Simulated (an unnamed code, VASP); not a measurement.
## One calculation of Ta, two programs

```
Ta
1.0
     5.31262    0.00000    0.00000
     0.00000    5.31262    0.00000
     0.00000    0.00000    5.31262
Ta
8
Direct
  0.00000 0.00000 0.00000
  0.50000 0.50000 0.50000
  0.25000 0.00000 0.50000
  0.75000 0.00000 0.50000
  0.50000 0.75000 0.00000
  0.50000 0.25000 0.00000
  0.00000 0.50000 0.75000
  0.00000 0.50000 0.25000
```

Alike in both runs: functional PBE; k mesh 10 × 10 × 10; occupations gaussian, width 0.03 eV; no spin polarisation.

The unnamed code relaxed the structure, and its values are those at the end. VASP's run is a single point on that final structure, the one shown.

```csv
,VASP,unnamed code
version,VASP 6.6.1,unnamed code
potentials or method,"VASP PAW PBE potentials, release 64 (Ta_pv)","scalar-relativistic, plane waves, PAW"
plane-wave cutoff (eV),500,420
valence electrons in the cell,88,104
```

VASP gave:

| Quantity | Value |
| --- | --- |
| gap on the k mesh at the Fermi level (eV) | none |
| pressure (GPa) | 0.1 |

Problem. What did the unnamed code give for the same quantities?

Solution. gap on the k mesh at the Fermi level (eV): none; pressure (GPa): 0.0.

A gap of «none» marks a metal or a gap that the smearing closes. VASP's potentials hold 88 valence electrons a cell and the unnamed code's 104, so a difference there can come from the potentials and not from the codes.

Neither program's run includes spin-orbit coupling.

How long it took:

|  | unnamed code | VASP |
| --- | --- | --- |
| wall time | 88 s | not given |
| run on | 2 threads | 1 core |
| processor | Arm Neoverse V1 | virtual AMD Turin |
| launch command | `dft run input.yaml --threads 2 --pin off --max-ram 5120MiB --backend cpu --events-out ev --progress --plain --runs-dir out` | `mpirun -np 1 vasp_std > vasp.out` |

Each run was timed once on a host shared with other jobs, which can slow it. The unnamed code's time covers its whole relaxation, of 5 steps. The unnamed code was a development build. These times show the scale of the cost.
